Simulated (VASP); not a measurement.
# Zr2AlSe4 (Pmm2) in VASP: further runs

The runs below take Zr2AlSe4 through single point, relaxation of cell and atoms, with PBE.

All numbers are computed with VASP 6.6.1; they aren't measurements. Logs are shortened: lines on timing, memory, paths and dates and some standing lists are left out, and cuts for length are marked.

### Step 1. The cell of the first run

The structure is orthorhombic, space group Pmm2 (No. 25). The conventional cell has a = 3.650 Å, b = 7.077 Å, c = 6.355 Å, α = 90.00°, β = 90.00°, γ = 90.00°. Zr (site symmetry mm2) has 6 Se at 2.70 to 2.74 Å and 6 Zr at 3.54 to 3.79 Å within 3.8 Å. Zr (site symmetry mm2) has 6 Se at 2.72 to 2.79 Å and 6 Zr at 3.54 to 3.79 Å within 3.8 Å. Al (site symmetry mm2) has 6 Se at 2.70 to 2.78 Å and 2 Al at 3.65 Å within 3.7 Å. Within 3.8 Å of Se (site symmetry m) lie 1 Al at 2.70 Å and 3 Zr at 2.70 to 2.72 Å and 8 Se at 3.49 to 3.75 Å. Se (site symmetry m) has 3 Zr at 2.74 to 2.79 Å and 2 Al at 2.78 Å and 8 Se at 3.46 to 3.75 Å within 3.8 Å.

### Step 2. Single point, PBE

File INCAR:

```
PREC = Accurate ; ENCUT = 520
EDIFF = 1E-6 ; ISMEAR = 0
SIGMA = 0.1 ; LREAL = False
LASPH = True ; NELM = 60
ALGO = Normal ; ISIF = 2
LWAVE = False ; LCHARG = True
GGA = PE ; LELF = True
LVHAR = True ; NBANDS = 34
```

File KPOINTS:

```
regular mesh
0
Gamma
  6 4 4
```

File POSCAR:

```
Zr2AlSe4
1.0
    3.6500397472      0.0000000000      0.0000000000
    0.0000000000      7.0770008572      0.0000000000
    0.0000000000      0.0000000000      6.3545443540
Zr Al Se
2 1 4
Direct
    0.0000000000      0.0000000000     -0.0086378788
    0.5000000000      0.0000000000      0.5140442768
    0.5000000000      0.5000000000      0.1590977169
    0.5000000000      0.7532151227      0.8416131124
    0.0000000000      0.7552485794      0.3261348251
    0.5000000000      0.2467848773      0.8416131124
    0.0000000000      0.2447514206      0.3261348251
```

Potentials or basis: VASP PAW PBE potentials, release 64 (Zr_sv, Al, Se).

Command:

```console
cat potpaw_PBE.64/Zr_sv/POTCAR potpaw_PBE.64/Al/POTCAR potpaw_PBE.64/Se/POTCAR > POTCAR
mpirun -np 1 vasp_std > vasp.out
```

OUTCAR:

```text
PREC = Accurate
   ENCUT = 520
   EDIFF = 1E-6
   ISMEAR = 0
   LREAL = False
   LASPH = True
   NELM = 60
   ISIF = 2
   GGA = PE

 ion  position               nearest neighbor table
   1  0.000  0.000  0.991-   4 2.70   6 2.70   4 2.70   6 2.70   5 2.74   7 2.74   2 3.54   2 3.54
                             2 3.79   2 3.79
   2  0.500  0.000  0.514-   4 2.72   6 2.72   5 2.79   7 2.79   5 2.79   7 2.79   1 3.54   1 3.54
                             1 3.79   1 3.79
   3  0.500  0.500  0.159-   4 2.70   6 2.70   5 2.78   7 2.78   5 2.78   7 2.78
   4  0.500  0.753  0.842-   3 2.70   1 2.70   1 2.70   2 2.72
   5  0.000  0.755  0.326-   1 2.74   3 2.78   3 2.78   2 2.79   2 2.79
   6  0.500  0.247  0.842-   3 2.70   1 2.70   1 2.70   2 2.72
   7  0.000  0.245  0.326-   1 2.74   3 2.78   3 2.78   2 2.79   2 2.79

  LATTYP: Found a simple orthorhombic cell.
 ALAT       =     3.6500397472
 B/A-ratio  =     1.7409520975
 C/A-ratio  =     1.9388832307

  Lattice vectors:

 A1 = (  -3.6500397472,   0.0000000000,   0.0000000000)
 A2 = (   0.0000000000,   0.0000000000,   6.3545443540)
 A3 = (   0.0000000000,   7.0770008572,   0.0000000000)

Analysis of symmetry for initial positions (statically):
=====================================================================
 Subroutine PRICEL returns:
 Original cell was already a primitive cell.

 Routine SETGRP: Setting up the symmetry group for a
 simple orthorhombic supercell.

 Subroutine GETGRP returns: Found  4 space group operations
 (whereof  4 operations were pure point group operations)
 out of a pool of  8 trial point group operations.

The static configuration has the point symmetry C_2v.

Analysis of symmetry for dynamics (positions and initial velocities):
=====================================================================
 Subroutine PRICEL returns:
 Original cell was already a primitive cell.

 Routine SETGRP: Setting up the symmetry group for a
 simple orthorhombic supercell.

 Subroutine GETGRP returns: Found  4 space group operations
 (whereof  4 operations were pure point group operations)
 out of a pool of  8 trial point group operations.

The dynamic configuration has the point symmetry C_2v.

 Subroutine INISYM returns: Found  4 space group operations
 (whereof  4 operations are pure point group operations),
 and found     1 'primitive' translations

----------------------------------------------------------------------------------------

                                     Primitive cell

  volume of cell :     164.1464

  direct lattice vectors                    reciprocal lattice vectors
     3.650039747  0.000000000  0.000000000     0.273969619  0.000000000  0.000000000
     0.000000000  7.077000857  0.000000000     0.000000000  0.141302795  0.000000000
     0.000000000  0.000000000  6.354544354     0.000000000  0.000000000  0.157367695

  length of vectors
     3.650039747  7.077000857  6.354544354     0.273969619  0.141302795  0.157367695

  position of ions in fractional coordinates (direct lattice)
     0.000000000  0.000000000  0.991362121
     0.500000000  0.000000000  0.514044277
     0.500000000  0.500000000  0.159097717
     0.500000000  0.753215123  0.841613112
     0.000000000  0.755248579  0.326134825
     0.500000000  0.246784877  0.841613112
     0.000000000  0.244751421  0.326134825

  ion indices of the primitive-cell ions
   primitive index   ion index
                 1           1
                 2           2
                 3           3
                 4           4
                 5           5
                 6           6
                 7           7

----------------------------------------------------------------------------------------

 KPOINTS: regular mesh

Automatic generation of k-mesh.
 Grid dimensions read from file:
 generate k-points for:    6    4    4

 Generating k-lattice:

  Cartesian coordinates                     Fractional coordinates (reciprocal lattice)
     0.045661603  0.000000000  0.000000000     0.166666667  0.000000000  0.000000000
     0.000000000  0.035325699  0.000000000     0.000000000  0.250000000  0.000000000
     0.000000000  0.000000000  0.039341924     0.000000000  0.000000000  0.250000000

  Length of vectors
     0.045661603  0.035325699  0.039341924

  Shift w.r.t. Gamma in fractional coordinates (k-lattice)
     0.000000000  0.000000000  0.000000000

 Subroutine IBZKPT returns following result:
 ===========================================

 Found     36 irreducible k-points:

 Following reciprocal coordinates:
            Coordinates               Weight
  0.000000  0.000000  0.000000      1.000000
  0.166667  0.000000  0.000000      2.000000
  0.333333  0.000000  0.000000      2.000000
  0.500000  0.000000  0.000000      1.000000
  0.000000  0.250000  0.000000      2.000000
  0.166667  0.250000  0.000000      4.000000
[... 16 lines left out ...]
  0.333333  0.500000  0.250000      4.000000
  0.500000  0.500000  0.250000      2.000000
 [... further k-points ...]
   k-points           NKPTS =     36   k-points in BZ     NKDIM =     36   number of bands    NBANDS=     34
   number of dos      NEDOS =    301   number of ions     NIONS =      7
   total plane-waves  NPLWV =  72576
   dimension x,y,z NGX =    28 NGY =   54 NGZ =   48
   dimension x,y,z NGXF=    56 NGYF=  108 NGZF=   96
   ions per type =               2   1   4
   NGX,Y,Z   is equivalent  to a cutoff of  12.75, 12.69, 12.56 a.u.
   NGXF,Y,Z  is equivalent  to a cutoff of  25.51, 25.37, 25.12 a.u.
 SYSTEM =  unknown system
   PREC   = accura    normal or accurate (medium, high low for compatibility)
   ISTART =      0    job   : 0-new  1-cont  2-samecut
   ICHARG =      2    charge: 1-file 2-atom 10-const
   ISPIN  =      1    spin polarized calculation?
   LNONCOLLINEAR =      F non collinear calculations
   LSORBIT =      F    spin-orbit coupling
   LASPH  =      T    aspherical Exc in radial PAW
   ENCUT  =  520.0 eV  38.22 Ry    6.18 a.u.   6.79 13.16 11.82*2*pi/ulx,y,z
   NELM   =     60;   NELMIN=  2; NELMDL= -5     # of ELM steps
   EDIFF  = 0.1E-05   stopping-criterion for ELM
   LREAL  =      F    real-space projection
   EDIFFG = 0.1E-04   stopping-criterion for IOM
   NSW    =      0    number of steps for IOM
   IBRION =     -1    ionic relax: 0-MD 1-quasi-New 2-CG
   NFREE  =      0    steps in history (QN), initial steepest desc. (CG)
   ISIF   =      2    stress and relaxation
   ISYM   =      2    0-nonsym 1-usesym 2-fastsym
   POTIM  = 0.5000    time-step for ionic-motion
   TEBEG  =    0.0;   TEEND  =   0.0 temperature during run
   PSTRESS=    0.0 pullay stress
   NELECT =      51.0000    total number of electrons
   NUPDOWN=      -1.0000    fix difference up-down
   EMIN   =  10.00;   EMAX   =-10.00  energy-range for DOS
   EFERMI =   0.00;   METHOD = LEGACY
   ISMEAR =     0;   SIGMA  =   0.10  broadening in eV -4-tet -1-fermi 0-gaus
   EFERMI_NEDOS =   21; number of points for ismear=-14 and -15
   IALGO  =     38    algorithm
   IMIX   =      4    mixing-type and parameters
     AMIX     =   0.40;   BMIX     =  1.00
     AMIX_MAG =   1.60;   BMIX_MAG =  1.00
  volume/ion in A,a.u.               =      23.45       158.24
  Fermi-wavevector in a.u.,A,eV,Ry     =   1.108803  2.095334 16.727608  1.229445
  Thomas-Fermi vector in A             =   2.245335
   LORBIT       =      0    0 simple, 1 ext, 2 COOP (PROOUT), +10 PAW based schemes
   GGA     = PE    functional components
   LHFCALC =     F    Hartree Fock is set to
   AEXX    =    0.0000 exact exchange contribution
   IVDW    =     0    specifies the selected vdW correction
   LEPSILON=     F    determine dielectric tensor
   LRPA    =     F    only Hartree local field effects (RPA)
 non-spin polarized calculation
 Gauss-broadening in eV      SIGMA  =   0.10
  energy-cutoff  :      520.00
  volume of cell :      164.15
 maximum number of plane-waves:      4480
 NGX is ok and might be reduce to    28

 number of electron      51.0000003 magnetization

 Free energy of the ion-electron system (eV)
  ---------------------------------------------------
  ext. energy  EPLUGINS =         0.00000000
  ---------------------------------------------------
  free energy    TOTEN  =       -41.97067101 eV

  energy without entropy =      -41.94801200  energy(sigma->0) =      -41.95934150

 E-fermi :   5.6688     XC(G=0):  -9.7461

 val. band max:        5.6623891131   @ k =   0.1667   0.0000   0.5000
 cond. band min:       5.6743559607   @ k =   0.5000   0.5000   0.2500
 fundamental gap:      0.0119668476
 Fermi energy:         5.6688207611

 k-point     1 :       0.0000    0.0000    0.0000
  band No.  band energies     occupation
      1     -43.8194      2.00000
      2     -43.4629      2.00000
      3     -21.9463      2.00000
      4     -21.9360      2.00000
      5     -21.6889      2.00000
      6     -21.5528      2.00000
[... 26 lines left out ...]
     33       8.5413      0.00000
     34       9.0833      0.00000

 k-point     2 :       0.1667    0.0000    0.0000
  band No.  band energies     occupation
      1     -43.8170      2.00000
      2     -43.4604      2.00000
      3     -21.9392      2.00000
      4     -21.9243      2.00000
      5     -21.7295      2.00000
      6     -21.5507      2.00000
[... 26 lines left out ...]
     33       8.6207      0.00000
     34       9.1880      0.00000

 k-point     3 :       0.3333    0.0000    0.0000
  band No.  band energies     occupation
      1     -43.8122      2.00000
      2     -43.4554      2.00000
      3     -21.9250      2.00000
      4     -21.9014      2.00000
      5     -21.8096      2.00000
      6     -21.6412      2.00000
[... 26 lines left out ...]
     33       8.6911      0.00000
     34       9.1778      0.00000
[... 704 lines left out ...]
 k-point    23 :       0.3333    0.5000    0.2500
  band No.  band energies     occupation
      1     -43.8122      2.00000
      2     -43.4555      2.00000
      3     -21.9248      2.00000
      4     -21.9061      2.00000
      5     -21.8156      2.00000
      6     -21.6330      2.00000
[... 26 lines left out ...]
     33       9.1023      0.00000
     34       9.1345      0.00000

 k-point    24 :       0.5000    0.5000    0.2500
  band No.  band energies     occupation
      1     -43.8098      2.00000
      2     -43.4529      2.00000
      3     -21.9179      2.00000
      4     -21.9039      2.00000
      5     -21.8581      2.00000
      6     -21.6696      2.00000
[... 26 lines left out ...]
     33       8.9750      0.00000
     34       9.0960      0.00000

 [... further k-points ...]

------------------------ aborting loop because EDIFF is reached ----------------------------------------

  FORCE on cell =-STRESS in cart. coord.  units (eV):
  Direction    XX          YY          ZZ          XY          YZ          ZX
  --------------------------------------------------------------------------------------
  -------------------------------------------------------------------------------------
  Total        0.0259030      0.1771933      0.1556131      0.0000000      0.0000000      0.0000000
  in kB        0.2528303      1.7295239      1.5188866      0.0000000      0.0000000      0.0000000
  external PRESSURE =       1.1670803 kB  Pullay stress =       0.0000000 kB

 VOLUME and BASIS-vectors are now :
 -----------------------------------------------------------------------------
  energy-cutoff  :      520.00
  volume of cell :      164.15
      direct lattice vectors                 reciprocal lattice vectors
     3.650039747  0.000000000  0.000000000     0.273969619  0.000000000  0.000000000
     0.000000000  7.077000857  0.000000000     0.000000000  0.141302795  0.000000000
     0.000000000  0.000000000  6.354544354     0.000000000  0.000000000  0.157367695

 POSITION                                       TOTAL-FORCE (eV/Angst)
 -----------------------------------------------------------------------------------
      0.00000      0.00000      6.29965         0.000000      0.000000     -0.023892
      1.82502      0.00000      3.26652         0.000000      0.000000     -0.017028
      1.82502      3.53850      1.01099         0.000000      0.000000      0.034234
      1.82502      5.33050      5.34807         0.000000      0.000470     -0.000237
      0.00000      5.34489      2.07244         0.000000     -0.016284      0.003580
      1.82502      1.74650      5.34807         0.000000     -0.000470     -0.000237
      0.00000      1.73211      2.07244         0.000000      0.016284      0.003580
 -----------------------------------------------------------------------------------
    total drift:                                0.000000     -0.000000      0.000096

  FREE ENERGIE OF THE ION-ELECTRON SYSTEM (eV)
  ---------------------------------------------------
  free  energy   TOTEN  =       -41.9706710110 eV

  energy  without entropy=      -41.9480119967  energy(sigma->0) =      -41.95934150
```

It took 5.7 min on 1 thread of Intel Xeon Platinum 8488C (Sapphire Rapids), shared host; peak memory 0.37 GiB.

What came out:

```yaml
Free_energy: -41.9707 eV
Pressure: 0.1 GPa
Largest_force: 0.034 eV/Å
Band_gap_on_the_k_mesh: zero (an odd number of electrons rules out a gap without spin polarisation)
```

Forces in eV/Å, atoms in the order of the input:
```
Zr   0.000  0.000 -0.024
Zr   0.000  0.000 -0.017
Al   0.000  0.000  0.034
Se   0.000  0.000  0.000
Se   0.000 -0.016  0.004
Se   0.000  0.000  0.000
Se   0.000  0.016  0.004
```

Stress tensor (GPa, compression positive):
```
0.03 0.00 0.00
0.00 0.17 0.00
0.00 0.00 0.15
```

Levels at points of the mesh, in eV from the Fermi level:
| k point | band 22 | band 23 | band 24 | band 25 | band 26 | band 27 | band 28 | band 29 | band 30 | band 31 |
| --- | --- | --- | --- | --- | --- | --- | --- | --- | --- | --- |
| (0.00, 0.00, 0.00) | -1.65 | -1.44 | -1.40 | -1.16 | -0.35 | 1.01 | 2.13 | 2.13 | 2.31 | 2.51 |
| (0.50, 0.00, 0.00) | -2.88 | -1.95 | -1.62 | -1.11 | -0.08 | 0.86 | 1.54 | 1.84 | 2.48 | 2.73 |
| (0.00, 0.50, 0.00) | -1.66 | -1.57 | -1.54 | -0.19 | 0.97 | 1.19 | 1.87 | 1.90 | 2.29 | 2.44 |
| (0.50, 0.50, 0.00) | -2.86 | -2.82 | -2.81 | -0.65 | 0.05 | 0.32 | 1.93 | 1.97 | 2.97 | 2.98 |
| (0.00, 0.00, 0.50) | -1.94 | -1.74 | -1.20 | -0.94 | -0.13 | 0.08 | 1.62 | 1.72 | 2.05 | 2.45 |
| (0.50, 0.00, 0.50) | -2.00 | -1.92 | -1.66 | -1.65 | -0.44 | 0.08 | 1.69 | 2.75 | 2.77 | 3.10 |
| (0.00, 0.50, 0.50) | -2.21 | -2.12 | -1.61 | -0.12 | 0.27 | 0.34 | 1.88 | 2.14 | 2.25 | 2.26 |
| (0.50, 0.50, 0.50) | -2.74 | -1.78 | -1.72 | -0.17 | -0.08 | 0.40 | 0.97 | 2.12 | 2.26 | 2.88 |

Caveat: an odd number of electrons without spin polarisation forces a metal; a magnetic or distorted state may lie lower.

### Step 3. Relaxation of cell and atoms, PBE

This run uses another cell than the first one, of 19.30 Å³/atom.

File INCAR:

```
ALGO     = Normal         # electronic algorithm
EDIFF    = 1E-6           # SCF threshold, eV
EDIFFG   = -0.04          # ionic threshold
ENCUT    = 600            # plane-wave cutoff, eV
GGA      = PE             # functional
IBRION   = 2              # ionic algorithm
ISIF     = 3              # what is computed and relaxed
ISMEAR   = 0              # smearing method
LASPH    = True           # aspherical terms in the spheres
LCHARG   = False          # write CHGCAR
LREAL    = False          # projectors in reciprocal space
LWAVE    = False          # write WAVECAR
NELM     = 80             # most SCF steps
NSW      = 90             # ionic steps
PREC     = Accurate       # precision mode
SIGMA    = 0.1            # smearing width, eV
```

File KPOINTS:

```
k-points
0
Gamma
  6 4 4
```

File POSCAR:

```
Zr2AlSe4
1.0
    3.4891389500      0.0000000000      0.0000000000
    0.0000000000      6.4080013300      0.0000000000
    0.0000000000      0.0000000000      6.0433659300
Zr Al Se
2 1 4
Direct
    0.0000000000      0.0000000000      0.0000000000
    0.5000000000      0.0000000000      0.5000000000
    0.5000000000      0.5000000000      0.1666666700
    0.5000000000      0.7336695000      0.8333333300
    0.0000000000      0.7336695000      0.3333333300
    0.5000000000      0.2663305000      0.8333333300
    0.0000000000      0.2663305000      0.3333333300
```

Potentials or basis: VASP PAW PBE potentials, release 64 (Zr_sv, Al, Se).

Command:

```console
cat potpaw_PBE.64/Zr_sv/POTCAR potpaw_PBE.64/Al/POTCAR potpaw_PBE.64/Se/POTCAR > POTCAR
mpirun -np 1 vasp_std > vasp.out
```

Wall time 19 min (1 thread of Intel Xeon Platinum 8488C (Sapphire Rapids), shared host); peak memory 0.38 GiB.

It converged, with:

* Free energy: -41.9650 eV
* Relaxed volume: 23.46 Å³/atom
* Relaxed cell: a = 3.651 Å, b = 7.087 Å, c = 6.348 Å, α = 90.00°, β = 90.00°, γ = 90.00°
* Space group after relaxing (to 0.1 Å): Pmm2 (No. 25)
* Energy gained by relaxing: 195.8 meV/atom
* Ionic steps: 11
* Pressure after relaxing: 0.0 GPa
* Largest force after relaxing: 0.036 eV/Å
* Band gap on the k mesh: zero (an odd number of electrons rules out a gap without spin polarisation)

Forces on the atoms (eV/Å):
```
Zr   0.000  0.000 -0.036
Zr   0.000  0.000  0.036
Al   0.000  0.000  0.000
Se   0.000 -0.025  0.005
Se   0.000  0.021 -0.005
Se   0.000  0.025  0.005
Se   0.000 -0.021 -0.005
```

Step by step:
```
step  energy change (eV)  largest force (eV/Å)  pressure (GPa)  volume (Å³)
   1              0.0000                0.8460           16.49       135.12
   2             -0.4552                1.7956           -8.16       177.60
   3             -1.0811                1.1081           -0.54       156.96
   4             -1.0812                1.0906           -0.31       156.50
   5             -1.2340                0.6597            0.23       157.33
   6             -1.3257                0.2570            1.48       158.57
   7             -1.3601                0.2516           -0.71       164.69
   8             -1.3602                0.2505           -0.57       164.26
   9             -1.3698                0.0578            0.00       164.39
  10             -1.3699                0.0503           -0.04       164.38
  11             -1.3709                0.0358            0.05       164.24
```

Final structure:
```
Zr Al Se
1.0
     3.65087    0.00000    0.00000
     0.00000    7.08700    0.00000
     0.00000    0.00000    6.34765
Zr Al Se
2 1 4
Cartesian
  3.6509 0.0000 6.3042
  1.8254 0.0000 3.2479
  1.8254 3.5435 1.0069
  1.8254 5.3474 5.3407
  3.6509 5.3428 2.0752
  1.8254 1.7396 5.3407
  3.6509 1.7442 2.0752
```

Levels at points of the mesh, in eV from the Fermi level:
```tsv
k point	band 22	band 23	band 24	band 25	band 26	band 27	band 28	band 29	band 30
(0.00, 0.00, 0.00)	-1.63	-1.46	-1.41	-1.17	-0.35	0.99	2.11	2.14	2.31
(0.50, 0.00, 0.00)	-2.89	-1.93	-1.66	-1.11	-0.04	0.81	1.52	1.84	2.53
(0.00, 0.50, 0.00)	-1.67	-1.58	-1.53	-0.19	0.97	1.16	1.86	1.89	2.31
(0.50, 0.50, 0.00)	-2.88	-2.84	-2.82	-0.64	0.09	0.27	1.91	2.00	2.97
(0.00, 0.00, 0.50)	-1.98	-1.75	-1.20	-0.96	-0.12	0.06	1.63	1.73	2.04
(0.50, 0.00, 0.50)	-1.99	-1.91	-1.71	-1.65	-0.47	0.07	1.69	2.75	2.80
(0.00, 0.50, 0.50)	-2.21	-2.12	-1.63	-0.12	0.25	0.34	1.89	2.22	2.24
(0.50, 0.50, 0.50)	-2.74	-1.78	-1.70	-0.18	-0.10	0.40	0.98	2.11	2.22
```

Caveat: the volume moved by over 15 % at a fixed basis, so the end points are rough; an odd number of electrons without spin polarisation forces a metal; a magnetic or distorted state may lie lower.

The gap in the log of VASP goes by the Fermi energy; the results here count the filled bands.